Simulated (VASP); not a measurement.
Crystal: TmI4.

```xyz
5
Lattice="6.2503 0.0000 0.0000 -3.1252 5.4129 0.0000 0.0000 0.0000 7.4248" Properties=species:S:1:pos:R:3 pbc="T T T"
Tm    3.1252    1.8043    3.9056
I     4.8681    0.7980    1.6495
I     3.1252    3.8169    1.6495
I     1.3822    0.7980    1.6495
I     3.1252    1.8043    0.2138
```

The cell was generated, and may not be a known phase.

| Property | Result |
| --- | --- |
| Program | VASP 6.6.1 |
| Task | relaxation of cell and atoms |
| Functional | PBE |
| Potentials or basis | VASP PAW PBE potentials, release 64 (Tm_3, I), 4f in core |
| Cutoff | 500 eV |
| k mesh | 3 × 3 × 2 |
| Occupations | gaussian, width 0.2 eV |
| Spin | no spin polarisation |

At the start: pressure 19.4 GPa; volume 50.24 Å³/atom.

Question: Where does the relaxation end?

Answer: Over 22 steps the energy falls by 2971.2 meV/atom and the volume is 92.88 Å³/atom (+84.9 %); space group P3m1 (No. 156, to 0.1 Å) before and after.

The path:
| step | energy change (eV) | largest force (eV/Å) | pressure (GPa) | volume (Å³) |
| --- | --- | --- | --- | --- |
| 1 | 0.0000 | 14.1910 | 19.38 | 251.20 |
| 2 | -10.5511 | 2.0922 | -2.22 | 538.50 |
| 3 | -10.7646 | 2.8119 | -1.35 | 425.41 |
| 4 | -10.8383 | 2.4173 | -1.86 | 460.57 |
| 5 | -10.8364 | 2.5105 | -1.74 | 450.28 |
| 6 | -13.0730 | 2.3520 | -1.24 | 412.67 |
| 7 | -14.0186 | 2.4935 | 0.92 | 373.20 |
| 8 | -14.4902 | 0.6826 | 0.72 | 388.91 |
| 9 | -14.5931 | 0.9201 | 0.83 | 400.90 |
| 10 | -14.7500 | 0.6593 | -0.25 | 440.35 |
| 11 | -14.7504 | 0.6528 | -0.29 | 442.17 |
| 12 | -14.8027 | 0.3152 | -0.09 | 443.35 |
| 13 | -14.8118 | 0.5493 | 0.05 | 444.04 |
| 14 | -14.8379 | 0.1242 | 0.17 | 447.55 |
| 15 | -14.8393 | 0.1366 | 0.21 | 448.57 |
| 16 | -14.8484 | 0.1731 | -0.07 | 462.77 |
| 17 | -14.8486 | 0.1547 | -0.04 | 461.08 |
| 18 | -14.8519 | 0.0924 | -0.05 | 463.50 |
| 19 | -14.8520 | 0.1321 | -0.05 | 464.12 |
| 20 | -14.8540 | 0.1224 | 0.05 | 462.61 |
| 21 | -14.8541 | 0.1212 | 0.06 | 462.43 |
| 22 | -14.8561 | 0.0349 | 0.04 | 464.42 |

Final structure:
```cif
data_structure
_symmetry_space_group_name_H-M 'P 1'
_symmetry_Int_Tables_number 1
_cell_length_a 8.9321
_cell_length_b 8.9321
_cell_length_c 6.7216
_cell_angle_alpha 90.000
_cell_angle_beta 90.000
_cell_angle_gamma 120.000
_cell_volume 464.42
loop_
_atom_site_label
_atom_site_type_symbol
_atom_site_fract_x
_atom_site_fract_y
_atom_site_fract_z
_atom_site_occupancy
Tm1 Tm 0.66667 0.33333 0.43361 1
I1 I 0.84207 0.15793 0.30961 1
I2 I 0.84207 0.68414 0.30961 1
I3 I 0.31586 0.15793 0.30961 1
I4 I 0.66667 0.33333 0.85889 1
```

Caveat: the k points lie up to 0.47 Å⁻¹ apart in the final cell, too coarse for converged energies and pressures of a metal; the volume moved by over 15 % at a fixed basis, so the end points are rough; this functional lacks dispersion, which binds layers or chains, so the pressure and a relaxed spacing across them are unreliable; an odd number of electrons without spin polarisation forces a metal; a magnetic or distorted state may lie lower; the run has no spin polarisation; the relaxation stopped at a loose force limit of 0.08 eV/Å, so its end isn't a converged minimum.

Time and hardware: the PBE cell relaxation behind this (5 atoms in its input) took 11 min (wall time) on one MPI rank of Intel Xeon Platinum 8488C (Sapphire Rapids). Launch command: `mpirun -np 1 vasp_std > vasp.out`. The host was shared with other jobs.
